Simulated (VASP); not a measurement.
CoSi8Ni3:

```
Co Si Ni
1.0
     5.45332    0.00000    0.00000
     0.00000    5.45332    0.00000
     0.00000    0.00000    5.45332
Co Si Ni
1 8 3
Direct
  0.50000 0.50000 0.50000
  0.75000 0.25000 0.25000
  0.25000 0.25000 0.75000
  0.75000 0.75000 0.75000
  0.25000 0.75000 0.25000
  0.25000 0.75000 0.75000
  0.75000 0.75000 0.25000
  0.25000 0.25000 0.25000
  0.75000 0.25000 0.75000
  0.50000 0.00000 0.00000
  0.00000 0.00000 0.50000
  0.00000 0.50000 0.00000
```

```yaml
Program: VASP 6.6.1
Task: relaxation of cell and atoms
Functional: PBE
Potentials_or_basis: VASP PAW PBE potentials, release 64 (Co, Si, Ni)
Cutoff: 600 eV
k_mesh: 8 × 8 × 8
Occupations: gaussian, width 0.1 eV
Spin: no spin polarisation
```

At the start: pressure -3.5 GPa; volume 13.51 Å³/atom.

**Question.** How do energy, volume and symmetry change on relaxing?

**Answer.** Over 5 steps the energy falls by 5.6 meV/atom and the volume is 13.18 Å³/atom (-2.4 %); space group Pm-3m (No. 221, to 0.1 Å) before and after.

Step by step:
| step | energy change (eV) | largest force (eV/Å) | pressure (GPa) | volume (Å³) |
| --- | --- | --- | --- | --- |
| 1 | 0.0000 | 0.3077 | -3.48 | 162.17 |
| 2 | -0.0417 | 0.0564 | 2.80 | 155.39 |
| 3 | -0.0609 | 0.1556 | 0.45 | 157.77 |
| 4 | -0.0670 | 0.0190 | 0.10 | 158.15 |
| 5 | -0.0671 | 0.0026 | 0.06 | 158.21 |

Final structure:
```cif
data_structure
_symmetry_space_group_name_H-M 'P 1'
_symmetry_Int_Tables_number 1
_cell_length_a 5.4086
_cell_length_b 5.4086
_cell_length_c 5.4086
_cell_angle_alpha 90.000
_cell_angle_beta 90.000
_cell_angle_gamma 90.000
_cell_volume 158.21
loop_
_atom_site_label
_atom_site_type_symbol
_atom_site_fract_x
_atom_site_fract_y
_atom_site_fract_z
_atom_site_occupancy
Co1 Co 0.50000 0.50000 0.50000 1
Si1 Si 0.74802 0.25198 0.25198 1
Si2 Si 0.25198 0.25198 0.74802 1
Si3 Si 0.74802 0.74802 0.74802 1
Si4 Si 0.25198 0.74802 0.25198 1
Si5 Si 0.25198 0.74802 0.74802 1
Si6 Si 0.74802 0.74802 0.25198 1
Si7 Si 0.25198 0.25198 0.25198 1
Si8 Si 0.74802 0.25198 0.74802 1
Ni1 Ni 0.50000 0.00000 0.00000 1
Ni2 Ni 0.00000 0.00000 0.50000 1
Ni3 Ni 0.00000 0.50000 0.00000 1
```

Caveat: the run has no spin polarisation.

Run time: the PBE cell relaxation behind this (12 atoms in its input) needed 11 min of wall time on one MPI rank of Intel Xeon 6975P-C (Granite Rapids). Command: `mpirun -np 1 vasp_std > vasp.out`. The host was shared with other jobs.
